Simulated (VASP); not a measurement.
# Nd2AlAs3 (P6/mmm) in VASP: a series of runs

Runs on Nd2AlAs3. Level: PBE. Tasks: single point.

Program: VASP 6.6.1. These are calculated values, not measurements. Logs are shortened: lines on timing, memory, paths and dates and some standing lists are left out, and cuts for length are marked.

### 1 The cell of the first run

It takes space group P6/mmm (No. 191, hexagonal). Conventional cell: a = 6.560 Å, b = 6.560 Å, c = 3.550 Å, α = 90.00°, β = 90.00°, γ = 120.00°. Within 3.4 Å of Nd (site symmetry -6m2) lie 6 As at 2.60 Å. Al (site symmetry 6/mmm) has 2 Al at 3.55 Å and 12 As at 3.73 Å and 6 Nd at 3.79 Å within 4.7 Å. As (site symmetry mmm) has 4 Nd at 2.60 Å and 4 As at 3.28 Å within 3.4 Å.

### 2 Single point, PBE

The input, INCAR:

```
  ALGO = Normal
  EDIFF = 1E-6
  ENCUT = 520
  GGA = PE
  ISIF = 2
  ISMEAR = 0
  LASPH = T
  LCHARG = F
  LREAL = F
  LWAVE = F
  NBANDS = 32
  NELM = 100
  PREC = Accurate
  SIGMA = 0.1
```

The input, KPOINTS:

```
k-points
0
Gamma
  3 3 6
```

The input, POSCAR:

```
Nd2AlAs3
1.0
    6.5599607100      0.0000000000      0.0000000000
   -3.2799803500      5.6810926200      0.0000000000
    0.0000000000      0.0000000000      3.5499992400
Nd Al As
2 1 3
Direct
    0.3333333300      0.6666666700      0.0000000000
    0.6666666700      0.3333333300      0.0000000000
    0.0000000000      0.0000000000      0.0000000000
    0.5000000000      0.0000000000      0.5000000000
    0.5000000000      0.5000000000      0.5000000000
    0.0000000000      0.5000000000      0.5000000000
```

Potentials or basis: VASP PAW PBE potentials, release 64 (Nd, Al, As).

Run with:

```
> cat potpaw_PBE.64/Nd/POTCAR potpaw_PBE.64/Al/POTCAR potpaw_PBE.64/As/POTCAR > POTCAR
> mpirun -np 1 vasp_std > vasp.out
```

OUTCAR:

```text
EDIFF = 1E-6
   ENCUT = 520
   GGA = PE
   ISIF = 2
   ISMEAR = 0
   LASPH = T
   LREAL = F
   NELM = 100
   PREC = Accurate

 ion  position               nearest neighbor table
   1  0.333  0.667  0.000-   4 2.60   4 2.60   6 2.60   6 2.60   5 2.60   5 2.60
   2  0.667  0.333  0.000-   4 2.60   4 2.60   6 2.60   6 2.60   5 2.60   5 2.60
   3  0.000  0.000  0.000-
   4  0.500  0.000  0.500-   1 2.60   2 2.60   1 2.60   2 2.60
   5  0.500  0.500  0.500-   1 2.60   2 2.60   1 2.60   2 2.60
   6  0.000  0.500  0.500-   1 2.60   2 2.60   1 2.60   2 2.60

  LATTYP: Found a hexagonal cell.
 ALAT       =     6.5599607100
 C/A-ratio  =     0.5411616619

  Lattice vectors:

 A1 = (   6.5599607100,   0.0000000000,   0.0000000000)
 A2 = (  -3.2799803500,   5.6810926200,   0.0000000000)
 A3 = (   0.0000000000,   0.0000000000,   3.5499992400)

Analysis of symmetry for initial positions (statically):
=====================================================================
 Subroutine PRICEL returns:
 Original cell was already a primitive cell.

 Routine SETGRP: Setting up the symmetry group for a
 hexagonal supercell.

 Subroutine GETGRP returns: Found 24 space group operations
 (whereof 24 operations were pure point group operations)
 out of a pool of 24 trial point group operations.

The static configuration has the point symmetry D_6h.

Analysis of symmetry for dynamics (positions and initial velocities):
=====================================================================
 Subroutine PRICEL returns:
 Original cell was already a primitive cell.

 Routine SETGRP: Setting up the symmetry group for a
 hexagonal supercell.

 Subroutine GETGRP returns: Found 24 space group operations
 (whereof 24 operations were pure point group operations)
 out of a pool of 24 trial point group operations.

The dynamic configuration has the point symmetry D_6h.

 Subroutine INISYM returns: Found 24 space group operations
 (whereof 24 operations are pure point group operations),
 and found     1 'primitive' translations

----------------------------------------------------------------------------------------

                                     Primitive cell

  volume of cell :     132.3005

[... 82 lines left out ...]
   NELM   =    100;   NELMIN=  2; NELMDL= -5     # of ELM steps
   EDIFF  = 0.1E-05   stopping-criterion for ELM
   LREAL  =      F    real-space projection
   EDIFFG = 0.1E-04   stopping-criterion for IOM
   NSW    =      0    number of steps for IOM
   IBRION =     -1    ionic relax: 0-MD 1-quasi-New 2-CG
   NFREE  =      0    steps in history (QN), initial steepest desc. (CG)
   ISIF   =      2    stress and relaxation
   ISYM   =      2    0-nonsym 1-usesym 2-fastsym
   POTIM  = 0.5000    time-step for ionic-motion
   TEBEG  =    0.0;   TEEND  =   0.0 temperature during run
   PSTRESS=    0.0 pullay stress
   NELECT =      46.0000    total number of electrons
   NUPDOWN=      -1.0000    fix difference up-down
   EMIN   =  10.00;   EMAX   =-10.00  energy-range for DOS
   EFERMI =   0.00;   METHOD = LEGACY
   ISMEAR =     0;   SIGMA  =   0.10  broadening in eV -4-tet -1-fermi 0-gaus
   EFERMI_NEDOS =   21; number of points for ismear=-14 and -15
   IALGO  =     38    algorithm
   IMIX   =      4    mixing-type and parameters
     AMIX     =   0.40;   BMIX     =  1.00
     AMIX_MAG =   1.60;   BMIX_MAG =  1.00
  volume/ion in A,a.u.               =      22.05       148.80
  Fermi-wavevector in a.u.,A,eV,Ry     =   1.151172  2.175400 18.030408  1.325198
  Thomas-Fermi vector in A             =   2.287832
   LORBIT       =      0    0 simple, 1 ext, 2 COOP (PROOUT), +10 PAW based schemes
   GGA     = PE    functional components
   LHFCALC =     F    Hartree Fock is set to
   AEXX    =    0.0000 exact exchange contribution
   IVDW    =     0    specifies the selected vdW correction
   LEPSILON=     F    determine dielectric tensor
   LRPA    =     F    only Hartree local field effects (RPA)
 non-spin polarized calculation
 Gauss-broadening in eV      SIGMA  =   0.10
  energy-cutoff  :      520.00
  volume of cell :      132.30
 maximum number of plane-waves:      3582
 NGX is ok and might be reduce to    50
   NGX = 25   NGY = 25   NGZ = 13

 number of electron      46.0000001 magnetization

 Free energy of the ion-electron system (eV)
  ---------------------------------------------------
  ext. energy  EPLUGINS =         0.00000000
  ---------------------------------------------------
  free energy    TOTEN  =       -28.05577085 eV

  energy without entropy =      -27.89598380  energy(sigma->0) =      -27.97587733

 E-fermi :   5.5463     XC(G=0): -10.3826

 val. band max:        5.5323123198   @ k =   0.3333   0.3333   0.3333
 cond. band min:       5.5511569466   @ k =   0.3333   0.0000   0.1667
 fundamental gap:      0.0188446268
 Fermi energy:         5.5462625165

 k-point     1 :       0.0000    0.0000    0.0000
  band No.  band energies     occupation
      1     -30.8613      2.00000
      2     -30.7932      2.00000
      3     -12.9303      2.00000
      4     -12.9303      2.00000
      5     -12.2050      2.00000
      6     -12.2050      2.00000
[... 409 lines left out ...]
     31       5.8153      0.00014
     32       5.8189      0.00012

------------------------ aborting loop because EDIFF is reached ----------------------------------------

  FORCE on cell =-STRESS in cart. coord.  units (eV):
  Direction    XX          YY          ZZ          XY          YZ          ZX
  --------------------------------------------------------------------------------------
  -------------------------------------------------------------------------------------
  Total       12.6496594     12.6496594     29.3903436      0.0000000     -0.0000000      0.0000000
  in kB      153.1891643    153.1891642    355.9212170      0.0000001     -0.0000000      0.0000000
  external PRESSURE =     220.7665152 kB  Pullay stress =       0.0000000 kB

 VOLUME and BASIS-vectors are now :
 -----------------------------------------------------------------------------
  energy-cutoff  :      520.00
  volume of cell :      132.30
      direct lattice vectors                 reciprocal lattice vectors
     6.559960710  0.000000000  0.000000000     0.152439937  0.088011239  0.000000000
    -3.279980350  5.681092620  0.000000000     0.000000000  0.176022478  0.000000000
     0.000000000  0.000000000  3.549999240     0.000000000  0.000000000  0.281690201

 POSITION                                       TOTAL-FORCE (eV/Angst)
 -----------------------------------------------------------------------------------
     -0.00000      3.78740      0.00000         0.000000      0.000000      0.000000
      3.27998      1.89370      0.00000        -0.000000     -0.000000     -0.000000
      0.00000      0.00000      0.00000         0.000000      0.000000     -0.000000
      3.27998      0.00000      1.77500         0.000000      0.000000     -0.000000
      1.63999      2.84055      1.77500         0.000000      0.000000     -0.000000
     -1.63999      2.84055      1.77500         0.000000      0.000000     -0.000000
 -----------------------------------------------------------------------------------
    total drift:                               -0.000000      0.000000     -0.000000

  FREE ENERGIE OF THE ION-ELECTRON SYSTEM (eV)
  ---------------------------------------------------
  free  energy   TOTEN  =       -28.0557708511 eV

  energy  without entropy=      -27.8959838017  energy(sigma->0) =      -27.97587733
```

OSZICAR:

```text
N       E                     dE             d eps       ncg     rms          rms(c)
DAV:   1     0.514455312726E+03    0.51446E+03   -0.16279E+04   872   0.307E+03
DAV:   2     0.888501115428E+02   -0.42561E+03   -0.40371E+03  1008   0.448E+02
DAV:   3    -0.199272762681E+02   -0.10878E+03   -0.10142E+03  1504   0.287E+02
DAV:   4    -0.359961827892E+02   -0.16069E+02   -0.15653E+02  1496   0.109E+02
[... 27 lines left out ...]
DAV:  32    -0.280557878291E+02    0.55242E-05   -0.84409E-05  1256   0.885E-02    0.144E-01
DAV:  33    -0.280557853812E+02    0.24478E-05   -0.11847E-05   992   0.232E-02    0.131E-01
DAV:  34    -0.280557726368E+02    0.12744E-04   -0.85598E-05  1352   0.129E-01    0.116E-01
DAV:  35    -0.280557709261E+02    0.17107E-05   -0.86029E-06   984   0.180E-02    0.629E-02
DAV:  36    -0.280557708511E+02    0.75034E-07   -0.23707E-06   656   0.155E-02
   1 F= -.28055771E+02 E0= -.27975877E+02  d E =-.159787E+00
```

stdout:

```text
POSCAR found type information on POSCAR NdAlAs
 POSCAR found :  3 types and       6 ions
 scaLAPACK will be used
 LDA part: xc-table for (Slater+PW92), standard interpolation
 POSCAR, INCAR and KPOINTS ok, starting setup
 FFT: planning ... GRIDC
 FFT: planning ... GRID_SOFT
 FFT: planning ... GRID
 WAVECAR not read
 entering main loop
```

It took 5.4 min on 1 thread of AMD EPYC 7R43 (Zen 3), shared host; peak memory 0.28 GiB.

Results:

```yaml
Free_energy: -28.0558 eV
Pressure: 22.1 GPa
Band_gap_on_the_k_mesh: zero (band 23 reaches 5.58 eV, above the bottom of band 24 at 5.50 eV)
```

Caveat: the k points lie up to 0.37 Å⁻¹ apart; spin-orbit coupling is left out, which moves the levels of the heavy elements; without U or exact exchange the f levels are misplaced, which can close gaps and shift moments and volumes.

### 3 Single point, PBE

This run uses another cell than the first one, of 28.28 Å³/atom, 1.282 times its volume.

The input, INCAR:

```
PREC = Accurate
ENCUT = 520
EDIFF = 1E-6
ISMEAR = 0
SIGMA = 0.1
LREAL = False
LASPH = True
NELM = 100
ALGO = Normal
ISIF = 2
LWAVE = False
LCHARG = False
GGA = PE
NBANDS = 32
```

The input, KPOINTS:

```
Automatic mesh
0
Gamma
  3 3 6
```

The input, POSCAR:

```
Nd2AlAs3
1.0
    6.6463622407     -0.0000000029      0.0000000000
   -3.3231811178      5.7559185447      0.0000000000
    0.0000000000      0.0000000000      4.4347052443
Nd Al As
2 1 3
Direct
    0.3333333333      0.6666666667      0.0000000000
    0.6666666667      0.3333333333      0.0000000000
    0.0000000000      0.0000000000      0.0000000000
    0.5000000000      0.0000000000      0.5000000000
    0.5000000000      0.5000000000      0.5000000000
    0.0000000000      0.5000000000      0.5000000000
```

Potentials or basis: VASP PAW PBE potentials, release 64 (Nd, Al, As).

Run with:

```
> cat potpaw_PBE.64/Nd/POTCAR potpaw_PBE.64/Al/POTCAR potpaw_PBE.64/As/POTCAR > POTCAR
> mpirun -np 1 vasp_std > vasp.out
```

OUTCAR:

```text
PREC = Accurate
   ENCUT = 520
   EDIFF = 1E-6
   ISMEAR = 0
   LREAL = False
   LASPH = True
   NELM = 100
   ISIF = 2
   GGA = PE

 ion  position               nearest neighbor table
   1  0.333  0.667  0.000-   6 2.93   6 2.93   4 2.93   4 2.93   5 2.93   5 2.93
   2  0.667  0.333  0.000-   6 2.93   6 2.93   4 2.93   4 2.93   5 2.93   5 2.93
   3  0.000  0.000  0.000-
   4  0.500  0.000  0.500-   1 2.93   2 2.93   1 2.93   2 2.93
   5  0.500  0.500  0.500-   1 2.93   2 2.93   1 2.93   2 2.93
   6  0.000  0.500  0.500-   1 2.93   2 2.93   1 2.93   2 2.93

  LATTYP: Found a hexagonal cell.
 ALAT       =     6.6463622407
 C/A-ratio  =     0.6672379692

  Lattice vectors:

 A1 = (   6.6463622407,  -0.0000000029,   0.0000000000)
 A2 = (  -3.3231811178,   5.7559185447,   0.0000000000)
 A3 = (   0.0000000000,   0.0000000000,   4.4347052443)

Analysis of symmetry for initial positions (statically):
=====================================================================
 Subroutine PRICEL returns:
 Original cell was already a primitive cell.

 Routine SETGRP: Setting up the symmetry group for a
 hexagonal supercell.

 Subroutine GETGRP returns: Found 24 space group operations
 (whereof 24 operations were pure point group operations)
 out of a pool of 24 trial point group operations.

The static configuration has the point symmetry D_6h.

Analysis of symmetry for dynamics (positions and initial velocities):
=====================================================================
 Subroutine PRICEL returns:
 Original cell was already a primitive cell.

 Routine SETGRP: Setting up the symmetry group for a
 hexagonal supercell.

 Subroutine GETGRP returns: Found 24 space group operations
 (whereof 24 operations were pure point group operations)
 out of a pool of 24 trial point group operations.

The dynamic configuration has the point symmetry D_6h.
[... 113 lines left out ...]
     AMIX     =   0.40;   BMIX     =  1.00
     AMIX_MAG =   1.60;   BMIX_MAG =  1.00
  volume/ion in A,a.u.               =      28.28       190.81
  Fermi-wavevector in a.u.,A,eV,Ry     =   1.059594  2.002343 15.275808  1.122740
  Thomas-Fermi vector in A             =   2.194945
   LORBIT       =      0    0 simple, 1 ext, 2 COOP (PROOUT), +10 PAW based schemes
   GGA     = PE    functional components
   LHFCALC =     F    Hartree Fock is set to
   AEXX    =    0.0000 exact exchange contribution
   IVDW    =     0    specifies the selected vdW correction
   LEPSILON=     F    determine dielectric tensor
   LRPA    =     F    only Hartree local field effects (RPA)
 non-spin polarized calculation
 Gauss-broadening in eV      SIGMA  =   0.10
  energy-cutoff  :      520.00
  volume of cell :      169.65
 maximum number of plane-waves:      4624
 NGX is ok and might be reduce to    50
   NGX = 25   NGY = 25   NGZ = 17

 number of electron      46.0000000 magnetization

 Free energy of the ion-electron system (eV)
  ---------------------------------------------------
  ext. energy  EPLUGINS =         0.00000000
  ---------------------------------------------------
  free energy    TOTEN  =       -30.39366578 eV

  energy without entropy =      -30.15351131  energy(sigma->0) =      -30.27358854

 E-fermi :   3.7791     XC(G=0):  -9.3616

 val. band max:        3.7595988745   @ k =   0.3333  -0.0000   0.3333
 cond. band min:       3.7832772190   @ k =   0.3333  -0.0000   0.0000
 fundamental gap:      0.0236783445
 Fermi energy:         3.7790612126

 k-point     1 :       0.0000    0.0000    0.0000
  band No.  band energies     occupation
      1     -33.0055      2.00000
      2     -32.9645      2.00000
      3     -14.4995      2.00000
      4     -14.4995      2.00000
      5     -14.3425      2.00000
      6     -14.2105      2.00000
[... 409 lines left out ...]
     31       4.0243      0.00052
     32       4.0245      0.00052

------------------------ aborting loop because EDIFF is reached ----------------------------------------

  FORCE on cell =-STRESS in cart. coord.  units (eV):
  Direction    XX          YY          ZZ          XY          YZ          ZX
  --------------------------------------------------------------------------------------
  -------------------------------------------------------------------------------------
  Total       -3.2339509     -3.2339509     -5.7034493     -0.0000000     -0.0000000      0.0000000
  in kB      -30.5408133    -30.5408133    -53.8622838     -0.0000000     -0.0000000      0.0000000
  external PRESSURE =     -38.3146368 kB  Pullay stress =       0.0000000 kB

 VOLUME and BASIS-vectors are now :
 -----------------------------------------------------------------------------
  energy-cutoff  :      520.00
  volume of cell :      169.65
      direct lattice vectors                 reciprocal lattice vectors
     6.646362241 -0.000000003  0.000000000     0.150458245  0.086867108  0.000000000
    -3.323181118  5.755918545  0.000000000     0.000000000  0.173734217  0.000000000
     0.000000000  0.000000000  4.434705244     0.000000000  0.000000000  0.225494130

 POSITION                                       TOTAL-FORCE (eV/Angst)
 -----------------------------------------------------------------------------------
      0.00000      3.83728      0.00000        -0.000000      0.000000      0.000000
      3.32318      1.91864      0.00000         0.000000     -0.000000      0.000000
      0.00000      0.00000      0.00000        -0.000000     -0.000000      0.000000
      3.32318     -0.00000      2.21735        -0.000000     -0.000000      0.000000
      1.66159      2.87796      2.21735        -0.000000     -0.000000      0.000000
     -1.66159      2.87796      2.21735        -0.000000     -0.000000      0.000000
 -----------------------------------------------------------------------------------
    total drift:                               -0.000000     -0.000000     -0.000000

  FREE ENERGIE OF THE ION-ELECTRON SYSTEM (eV)
  ---------------------------------------------------
  free  energy   TOTEN  =       -30.3936657787 eV

  energy  without entropy=      -30.1535113066  energy(sigma->0) =      -30.27358854
```

Run time: 7.3 min. Hardware: 1 thread of AMD EPYC 7R43 (Zen 3), shared host; peak memory 0.29 GiB.

Results:

| Item | Value |
| --- | --- |
| Free energy | -30.3937 eV |
| Pressure | -3.8 GPa |
| Band gap on the k mesh | zero (band 23 reaches 3.81 eV, above the bottom of band 24 at 3.75 eV) |

Caveat: the k points lie up to 0.36 Å⁻¹ apart; spin-orbit coupling is left out, which moves the levels of the heavy elements; without U or exact exchange the f levels are misplaced, which can close gaps and shift moments and volumes.

(Continued in part 2 of 2.)
